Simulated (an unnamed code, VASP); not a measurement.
**MgSe: VASP beside the unnamed code**

```
Mg Se
1.0
     0.00000    2.96842    2.96842
     2.96842    0.00000    2.96842
     2.96842    2.96842    0.00000
Mg Se
1 1
Cartesian
  0.0000 0.0000 0.0000
  1.4842 1.4842 1.4842
```

Alike in both runs: task single point; functional PBEsol; k mesh 8 × 8 × 8; occupations gaussian, width 0.02 eV; no spin polarisation.

|  | VASP | unnamed code |
| --- | --- | --- |
| version | VASP 6.6.1 | unnamed code |
| potentials or method | VASP PAW PBE potentials, release 64 (Mg, Se), cutoff 600 eV | scalar-relativistic, plane waves, PAW |
| valence electrons in the cell | 8 | 26 |

|  | VASP | unnamed code | unnamed code less VASP |
| --- | --- | --- | --- |
| gap on the k mesh at the Fermi level (eV) | 2.52 | 2.52 | -0.003 |
| least direct gap on the mesh (eV) | 2.52 | 2.52 | -0.003 |
| pressure (GPa) | 0.0 | 0.0 | 0.00 |

VASP's potentials were made for PBE, not for PBEsol, and the unnamed code warns of the same on its side. VASP's potentials hold 8 valence electrons a cell and the unnamed code's 26, so a difference there can come from the potentials and not from the codes.

How long it took:

|  | VASP | unnamed code |
| --- | --- | --- |
| wall time | not given | 1.2 s |
| run on | 1 core | 2 threads |
| processor | Intel Xeon Platinum 8375C (Ice Lake) | Intel Xeon 6975P-C (Granite Rapids) |
| launch command | `mpirun -np 1 vasp_std > vasp.out` | `dft run input.yaml --threads 2 --pin off --max-ram 5120MiB --backend cpu --events-out ev --progress --plain --runs-dir out` |

Each run was timed once on a shared host, so it is rough. A run may also have computed things that aren't shown. The unnamed code was a development build. These times show the scale of the cost.
